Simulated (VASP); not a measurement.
A run of VASP 6.6.1 is set up as follows.

Contents of INCAR:

```
PREC = Accurate
ENCUT = 400
EDIFF = 1E-6
ISMEAR = 0
SIGMA = 0.05
LREAL = False
LASPH = True
NELM = 120
ALGO = Normal
ISIF = 2
LWAVE = False
LCHARG = True
LDIPOL = True
IDIPOL = 3
DIPOL = 0.5 0.5 0.388
GGA = PE
IVDW = 12
LELF = True
LVHAR = True
LVACPOTAV = True
NBANDS = 26
GGA_COMPAT = False
NELMDL = -8
```

The input KPOINTS:

```
regular mesh
0
Gamma
  6 6 1
```

Contents of POSCAR:

```
InAs
1.0
    4.3353547912      0.0000000000      0.0000000000
   -2.1676773956      3.7545273836      0.0000000000
    0.0000000000      0.0000000000     18.8390652132
In As
2 2
Direct
    0.3333333333      0.6666666667      0.2744049425
    0.7777777778      0.5555555556      0.5376628351
    0.6666666667      0.3333333333      0.2388653550
    0.4444444444      0.8888888889      0.5021232476
```

Potentials or basis: VASP PAW PBE potentials, release 64 (In_d, As).

Launch:

```console
$ cat potpaw_PBE.64/In_d/POTCAR potpaw_PBE.64/As/POTCAR > POTCAR
$ mpirun -np 1 vasp_std > vasp.out
```

Problem. Predict the largest force.

Solution. 0.160 eV/Å.

Problem. Predict the dispersion energy per atom.

Solution. -0.169 eV.

Forces in eV/Å, atoms in the order of the input:
```
In   0.000  0.010  0.160
In   0.000  0.003 -0.061
As   0.000  0.009 -0.019
As   0.000 -0.023 -0.080
```

Caveat: the cell differs from its parent crystal (layers slid over each other).

The PBE+D3(BJ) single point behind this (4 atoms in its input) took 2.9 min of wall time on one MPI rank of Intel Xeon 8481C. The host was shared with other jobs.
